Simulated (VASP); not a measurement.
# Cd2Se3 (R-3m) in VASP: a series of runs

The runs below take Cd2Se3 through single point, relaxation of cell and atoms, with PBE.

All numbers are computed with VASP 6.6.1; they aren't measurements. Logs are shortened: lines on timing, memory, paths and dates and some standing lists are left out, and cuts for length are marked.

## Step 1: The cell of the first run

Symmetry: R-3m, No. 166, trigonal system. The conventional cell has a = 4.264 Å, b = 4.264 Å, c = 24.784 Å, α = 90.00°, β = 90.00°, γ = 120.00°. Within 3.7 Å of Cd (site symmetry 3m) lie 6 Se at 2.78 to 2.95 Å. Se (site symmetry 3m) has 1 Se at 2.41 Å and 3 Cd at 2.78 Å within 3.2 Å. Within 3.9 Å of Se (site symmetry -3m) lie 6 Cd at 2.95 Å and 6 Se at 3.82 Å.

The cell was generated, and may not be a known phase.

## Step 2: Single point, PBE

INCAR reads:

```
SYSTEM = Cd2Se3
PREC = Accurate ; ENCUT = 500
EDIFF = 1E-6 ; ISMEAR = 0
SIGMA = 0.1 ; LREAL = .False.
LASPH = .True. ; NELM = 120
ALGO = Normal ; ISIF = 2
LWAVE = .False. ; LCHARG = .True.
GGA = PE ; LELF = .True.
LVHAR = .True. ; NBANDS = 29
GGA_COMPAT = .False.
```

KPOINTS reads:

```
regular mesh
0
Gamma
  6 6 6
  0 0 0
```

POSCAR reads:

```
Cd2Se3
1.0
    2.1322001595      1.2310263361      8.2613663653
   -2.1322001595      1.2310263361      8.2613663653
    0.0000000000     -2.4620526721      8.2613663653
Cd Se
2 3
Direct
    0.2325266094      0.2325266094      0.2325266094
    0.7674733906      0.7674733906      0.7674733906
    0.9514364395      0.9514364395      0.9514364395
    0.0485635605      0.0485635605      0.0485635605
    0.5000000000      0.5000000000      0.5000000000
```

Potentials or basis: VASP PAW PBE potentials, release 64 (Cd, Se).

Launch:

```console
$ cat potpaw_PBE.64/Cd/POTCAR potpaw_PBE.64/Se/POTCAR > POTCAR
$ mpirun -np 1 vasp_std > vasp.out
```

OUTCAR:

```text
SYSTEM = Cd2Se3
   PREC = Accurate
   ENCUT = 500
   EDIFF = 1E-6
   ISMEAR = 0
   LREAL = .False.
   LASPH = .True.
   NELM = 120
   ISIF = 2
   GGA = PE

 ion  position               nearest neighbor table
   1  0.233  0.233  0.233-   3 2.78   3 2.78   3 2.78   5 2.95   5 2.95   5 2.95
   2  0.767  0.767  0.767-   4 2.78   4 2.78   4 2.78   5 2.95   5 2.95   5 2.95
   3  0.951  0.951  0.951-   4 2.41   1 2.78   1 2.78   1 2.78
   4  0.049  0.049  0.049-   3 2.41   2 2.78   2 2.78   2 2.78
   5  0.500  0.500  0.500-   1 2.95   1 2.95   2 2.95   2 2.95   1 2.95   2 2.95

  LATTYP: Found a trigonal (rhomboedric) cell.
 ALAT       =     8.6204337235
 COS(alpha) =     0.8776433144

  Lattice vectors:

 A1 = (   2.1322001595,   1.2310263361,   8.2613663653)
 A2 = (  -2.1322001595,   1.2310263361,   8.2613663653)
 A3 = (   0.0000000000,  -2.4620526721,   8.2613663653)

Analysis of symmetry for initial positions (statically):
=====================================================================
 Subroutine PRICEL returns:
 Original cell was already a primitive cell.

 Routine SETGRP: Setting up the symmetry group for a
 trigonal (rhombohedral) supercell.

 Subroutine GETGRP returns: Found 12 space group operations
 (whereof 12 operations were pure point group operations)
 out of a pool of 12 trial point group operations.

The static configuration has the point symmetry D_3d.

Analysis of symmetry for dynamics (positions and initial velocities):
=====================================================================
 Subroutine PRICEL returns:
 Original cell was already a primitive cell.

 Routine SETGRP: Setting up the symmetry group for a
 trigonal (rhombohedral) supercell.

 Subroutine GETGRP returns: Found 12 space group operations
 (whereof 12 operations were pure point group operations)
 out of a pool of 12 trial point group operations.

The dynamic configuration has the point symmetry D_3d.

 Subroutine INISYM returns: Found 12 space group operations
 (whereof 12 operations are pure point group operations),
 and found     1 'primitive' translations

----------------------------------------------------------------------------------------

                                     Primitive cell

  volume of cell :     130.1063

  direct lattice vectors                    reciprocal lattice vectors
     2.132200159  1.231026336  8.261366365     0.234499560  0.135388384  0.040348451
    -2.132200159  1.231026336  8.261366365    -0.234499560  0.135388384  0.040348451
     0.000000000 -2.462052672  8.261366365     0.000000000 -0.270776769  0.040348451

  length of vectors
     8.620433724  8.620433724  8.620433724     0.273766426  0.273766426  0.273766426

  position of ions in fractional coordinates (direct lattice)
     0.232526609  0.232526609  0.232526609
     0.767473391  0.767473391  0.767473391
     0.951436440  0.951436440  0.951436440
     0.048563560  0.048563560  0.048563560
     0.500000000  0.500000000  0.500000000

  ion indices of the primitive-cell ions
   primitive index   ion index
                 1           1
                 2           2
                 3           3
                 4           4
                 5           5

----------------------------------------------------------------------------------------

 KPOINTS: regular mesh

Automatic generation of k-mesh.
 Grid dimensions read from file:
 generate k-points for:    6    6    6

 Generating k-lattice:

  Cartesian coordinates                     Fractional coordinates (reciprocal lattice)
     0.039083260  0.022564731  0.006724742     0.166666667  0.000000000  0.000000000
    -0.039083260  0.022564731  0.006724742     0.000000000  0.166666667  0.000000000
     0.000000000 -0.045129461  0.006724742     0.000000000  0.000000000  0.166666667

  Length of vectors
     0.045627738  0.045627738  0.045627738

  Shift w.r.t. Gamma in fractional coordinates (k-lattice)
     0.000000000  0.000000000  0.000000000

 Subroutine IBZKPT returns following result:
 ===========================================

 Found     32 irreducible k-points:

 Following reciprocal coordinates:
            Coordinates               Weight
  0.000000  0.000000  0.000000      1.000000
  0.166667  0.000000  0.000000      6.000000
  0.333333  0.000000  0.000000      6.000000
  0.500000  0.000000  0.000000      3.000000
  0.166667  0.166667  0.000000      6.000000
  0.333333  0.166667  0.000000     12.000000
[... 16 lines left out ...]
  0.500000  0.500000  0.166667      6.000000
 -0.333333  0.500000  0.166667     12.000000
 [... further k-points ...]
   k-points           NKPTS =     32   k-points in BZ     NKDIM =     32   number of bands    NBANDS=     29
   number of dos      NEDOS =    301   number of ions     NIONS =      5
   total plane-waves  NPLWV = 262144
   dimension x,y,z NGX =    64 NGY =   64 NGZ =   64
   dimension x,y,z NGXF=   128 NGYF=  128 NGZF=  128
   ions per type =               2   3
   NGX,Y,Z   is equivalent  to a cutoff of  12.34, 12.34, 12.34 a.u.
   NGXF,Y,Z  is equivalent  to a cutoff of  24.68, 24.68, 24.68 a.u.
 SYSTEM =  Cd2Se3
   PREC   = accura    normal or accurate (medium, high low for compatibility)
   ISTART =      0    job   : 0-new  1-cont  2-samecut
   ICHARG =      2    charge: 1-file 2-atom 10-const
   ISPIN  =      1    spin polarized calculation?
   LNONCOLLINEAR =      F non collinear calculations
   LSORBIT =      F    spin-orbit coupling
   LASPH  =      T    aspherical Exc in radial PAW
   ENCUT  =  500.0 eV  36.75 Ry    6.06 a.u.  15.72 15.72 15.72*2*pi/ulx,y,z
   NELM   =    120;   NELMIN=  2; NELMDL= -5     # of ELM steps
   EDIFF  = 0.1E-05   stopping-criterion for ELM
   LREAL  =      F    real-space projection
   EDIFFG = 0.1E-04   stopping-criterion for IOM
   NSW    =      0    number of steps for IOM
   IBRION =     -1    ionic relax: 0-MD 1-quasi-New 2-CG
   NFREE  =      0    steps in history (QN), initial steepest desc. (CG)
   ISIF   =      2    stress and relaxation
   ISYM   =      2    0-nonsym 1-usesym 2-fastsym
   POTIM  = 0.5000    time-step for ionic-motion
   TEBEG  =    0.0;   TEEND  =   0.0 temperature during run
   PSTRESS=    0.0 pullay stress
   NELECT =      42.0000    total number of electrons
   NUPDOWN=      -1.0000    fix difference up-down
   EMIN   =  10.00;   EMAX   =-10.00  energy-range for DOS
   EFERMI =   0.00;   METHOD = LEGACY
   ISMEAR =     0;   SIGMA  =   0.10  broadening in eV -4-tet -1-fermi 0-gaus
   EFERMI_NEDOS =   21; number of points for ismear=-14 and -15
   IALGO  =     38    algorithm
   IMIX   =      4    mixing-type and parameters
     AMIX     =   0.40;   BMIX     =  1.00
     AMIX_MAG =   1.60;   BMIX_MAG =  1.00
  volume/ion in A,a.u.               =      26.02       175.60
  Fermi-wavevector in a.u.,A,eV,Ry     =   1.123031  2.122221 17.159652  1.261199
  Thomas-Fermi vector in A             =   2.259695
   LORBIT       =      0    0 simple, 1 ext, 2 COOP (PROOUT), +10 PAW based schemes
   GGA     = PE    functional components
   LHFCALC =     F    Hartree Fock is set to
   AEXX    =    0.0000 exact exchange contribution
   IVDW    =     0    specifies the selected vdW correction
   LEPSILON=     F    determine dielectric tensor
   LRPA    =     F    only Hartree local field effects (RPA)
 non-spin polarized calculation
 Gauss-broadening in eV      SIGMA  =   0.10
  energy-cutoff  :      500.00
  volume of cell :      130.11
 maximum number of plane-waves:      3336
   NGX = 31   NGY = 31   NGZ = 31

 number of electron      42.0000002 magnetization

 Free energy of the ion-electron system (eV)
  ---------------------------------------------------
  ext. energy  EPLUGINS =         0.00000000
  ---------------------------------------------------
  free energy    TOTEN  =       -13.72976923 eV

  energy without entropy =      -13.72700256  energy(sigma->0) =      -13.72838590

 E-fermi :   2.2189     XC(G=0):  -9.3492

 val. band max:        2.1855141770   @ k =   0.5000   0.0000   0.0000
 cond. band min:       2.3789283313   @ k =   0.5000   0.0000   0.0000
 fundamental gap:      0.1934141544
 Fermi energy:         2.2189253402

 k-point     1 :       0.0000    0.0000    0.0000
  band No.  band energies     occupation
      1     -12.0619      2.00000
      2     -10.2636      2.00000
      3      -9.8228      2.00000
      4      -6.2633      2.00000
      5      -6.2633      2.00000
      6      -6.1516      2.00000
[... 21 lines left out ...]
     28       8.9672      0.00000
     29       8.9672      0.00000

 k-point     2 :       0.1667    0.0000    0.0000
  band No.  band energies     occupation
      1     -11.9919      2.00000
      2     -10.2288      2.00000
      3      -9.7502      2.00000
      4      -6.2306      2.00000
      5      -6.1891      2.00000
      6      -6.1473      2.00000
[... 21 lines left out ...]
     28       8.2021      0.00000
     29       8.8783      0.00000

 k-point     3 :       0.3333    0.0000    0.0000
  band No.  band energies     occupation
      1     -11.8550      2.00000
      2     -10.1096      2.00000
      3      -9.6386      2.00000
      4      -6.1849      2.00000
      5      -6.1568      2.00000
      6      -6.1065      2.00000
[... 21 lines left out ...]
     28       8.3244      0.00000
     29       9.1441      0.00000

 k-point     4 :       0.5000    0.0000    0.0000
  band No.  band energies     occupation
      1     -11.7883      2.00000
      2     -10.0361      2.00000
      3      -9.5811      2.00000
      4      -6.1799      2.00000
      5      -6.1416      2.00000
      6      -6.0909      2.00000
[... 597 lines left out ...]
     28       8.8238      0.00000
     29       9.3574      0.00000

 k-point    23 :       0.5000    0.5000    0.1667
  band No.  band energies     occupation
      1     -11.8447      2.00000
      2     -10.1945      2.00000
      3      -9.5584      2.00000
      4      -6.1937      2.00000
      5      -6.1197      2.00000
      6      -6.0976      2.00000
[... 21 lines left out ...]
     28       8.8349      0.00000
     29       9.1424      0.00000

 k-point    24 :      -0.3333    0.5000    0.1667
  band No.  band energies     occupation
      1     -11.7869      2.00000
      2     -10.0503      2.00000
      3      -9.5756      2.00000
      4      -6.1386      2.00000
      5      -6.1175      2.00000
      6      -6.0840      2.00000
[... 21 lines left out ...]
     28       8.6650      0.00000
     29       9.0355      0.00000

 [... further k-points ...]

------------------------ aborting loop because EDIFF is reached ----------------------------------------

  FORCE on cell =-STRESS in cart. coord.  units (eV):
  Direction    XX          YY          ZZ          XY          YZ          ZX
  --------------------------------------------------------------------------------------
  -------------------------------------------------------------------------------------
  Total        0.2090831      0.2090831      0.3526336      0.0000000      0.0000000      0.0000000
  in kB        2.5747259      2.5747259      4.3424602      0.0000000      0.0000000      0.0000000
  external PRESSURE =       3.1639707 kB  Pullay stress =       0.0000000 kB

 VOLUME and BASIS-vectors are now :
 -----------------------------------------------------------------------------
  energy-cutoff  :      500.00
  volume of cell :      130.11
      direct lattice vectors                 reciprocal lattice vectors
     2.132200159  1.231026336  8.261366365     0.234499560  0.135388384  0.040348451
    -2.132200159  1.231026336  8.261366365    -0.234499560  0.135388384  0.040348451
     0.000000000 -2.462052672  8.261366365     0.000000000 -0.270776769  0.040348451

 POSITION                                       TOTAL-FORCE (eV/Angst)
 -----------------------------------------------------------------------------------
      0.00000      0.00000      5.76296         0.000000     -0.000000     -0.004526
      0.00000      0.00000     19.02114         0.000000      0.000000      0.004526
      0.00000      0.00000     23.58050         0.000000      0.000000      0.010117
      0.00000      0.00000      1.20360         0.000000     -0.000000     -0.010117
      0.00000      0.00000     12.39205        -0.000000     -0.000000      0.000000
 -----------------------------------------------------------------------------------
    total drift:                                0.000000      0.000000      0.000000

  FREE ENERGIE OF THE ION-ELECTRON SYSTEM (eV)
  ---------------------------------------------------
  free  energy   TOTEN  =       -13.7297692296 eV

  energy  without entropy=      -13.7270025638  energy(sigma->0) =      -13.72838590
```

Wall time 7.8 min (1 thread of Intel Xeon 8481C, shared host); peak memory 0.6 GiB.

What came out:

| Property | Result |
| --- | --- |
| Free energy | -13.7298 eV |
| Pressure | 0.3 GPa |
| Largest force | 0.010 eV/Å |
| Band gap on the k mesh | zero (bands 21 and 22 overlap by 0.22 eV) |

Forces in eV/Å, atoms in the order of the input:
```
Cd   0.000  0.000 -0.005
Cd   0.000  0.000  0.005
Se   0.000  0.000  0.010
Se   0.000  0.000 -0.010
Se   0.000  0.000  0.000
```

Levels at points of the mesh, in eV from the Fermi level:
| k point | band 19 | band 20 | band 21 | band 22 | band 23 | band 24 |
| --- | --- | --- | --- | --- | --- | --- |
| (0.00, 0.00, 0.00) | -0.91 | -0.33 | -0.33 | 0.87 | 1.89 | 2.27 |
| (0.50, 0.00, 0.00) | -2.32 | -0.89 | -0.03 | 0.16 | 1.09 | 3.28 |
| (0.50, 0.50, 0.00) | -1.72 | -1.07 | -1.03 | 1.39 | 2.02 | 3.17 |
| (0.50, 0.50, 0.50) | -0.99 | -0.97 | -0.23 | -0.23 | 2.16 | 3.06 |

Caveat: semilocal functionals underestimate gaps, and a narrow one can read as zero.

## Step 3: Relaxation of cell and atoms, PBE

INCAR reads:

```
PREC = Accurate
ENCUT = 600
EDIFF = 1E-7
ISMEAR = 0
SIGMA = 0.1
LREAL = False
LASPH = True
NELM = 100
ALGO = Fast
ISIF = 3
LWAVE = False
LCHARG = False
GGA = PE
IBRION = 2
NSW = 100
EDIFFG = -0.01
```

KPOINTS reads:

```
regular mesh
0
Gamma
  12 12 12
```

POSCAR is that of step 2.

Potentials or basis: VASP PAW PBE potentials, release 64 (Cd, Se).

Launch:

```console
$ cat potpaw_PBE.64/Cd/POTCAR potpaw_PBE.64/Se/POTCAR > POTCAR
$ mpirun -np 1 vasp_std > vasp.out
```

Wall time 3.1 h (1 thread of Oxide Virtual Turin-like, shared host); peak memory 1.2 GiB.

The run converged. Its results:

```
Free energy                           : -13.7314 eV
Relaxed volume                        : 26.16 Å³/atom
Relaxed cell                          : a = 8.650 Å, b = 8.650 Å, c = 8.650 Å, α = 28.56°, β = 28.56°, γ = 28.56°
Space group after relaxing (to 0.1 Å) : R-3m (No. 166)
Energy gained by relaxing             : 0.2 meV/atom
Ionic steps                           : 5
Pressure after relaxing               : 0.0 GPa
Largest force after relaxing          : 0.008 eV/Å
Band gap on the k mesh                : zero (bands 21 and 22 overlap by 0.21 eV)
```

Forces on the atoms (eV/Å):
```
Cd   0.000  0.000  0.002
Cd   0.000  0.000 -0.002
Se   0.000  0.000 -0.008
Se   0.000  0.000  0.008
Se   0.000  0.000  0.000
```

Stress tensor (GPa, compression positive):
```
-0.05  0.00  0.00
 0.00 -0.05  0.00
 0.00  0.00  0.05
```

The path:
```tsv
step	energy change (eV)	largest force (eV/Å)	pressure (GPa)	volume (Å³)
1	0.0000	0.0043	0.26	130.11
2	-0.0006	0.0408	-0.08	130.90
3	-0.0006	0.0338	-0.02	130.75
4	-0.0007	0.0142	-0.02	130.76
5	-0.0008	0.0082	-0.02	130.78
```

Final structure:
```cif
data_structure
_symmetry_space_group_name_H-M 'P 1'
_symmetry_Int_Tables_number 1
_cell_length_a 8.6503
_cell_length_b 8.6503
_cell_length_c 8.6503
_cell_angle_alpha 28.561
_cell_angle_beta 28.561
_cell_angle_gamma 28.561
_cell_volume 130.78
loop_
_atom_site_label
_atom_site_type_symbol
_atom_site_fract_x
_atom_site_fract_y
_atom_site_fract_z
_atom_site_occupancy
Cd1 Cd 0.23252 0.23252 0.23252 1
Cd2 Cd 0.76748 0.76748 0.76748 1
Se1 Se 0.95158 0.95158 0.95158 1
Se2 Se 0.04842 0.04842 0.04842 1
Se3 Se 0.50000 0.50000 0.50000 1
```

Levels at points of the mesh, in eV from the Fermi level:
| k point | band 19 | band 20 | band 21 | band 22 | band 23 | band 24 |
| --- | --- | --- | --- | --- | --- | --- |
| (0.00, 0.00, 0.00) | -0.88 | -0.30 | -0.30 | 0.88 | 1.89 | 2.31 |
| (0.50, 0.00, 0.00) | -2.27 | -0.87 | -0.02 | 0.17 | 1.12 | 3.30 |
| (0.50, 0.50, 0.00) | -1.69 | -1.03 | -1.00 | 1.41 | 2.03 | 3.17 |
| (0.50, 0.50, 0.50) | -0.96 | -0.96 | -0.20 | -0.20 | 2.19 | 3.09 |

Caveat: semilocal functionals underestimate gaps, and a narrow one can read as zero.

The gap in the log of VASP goes by the Fermi energy; the results here count the filled bands.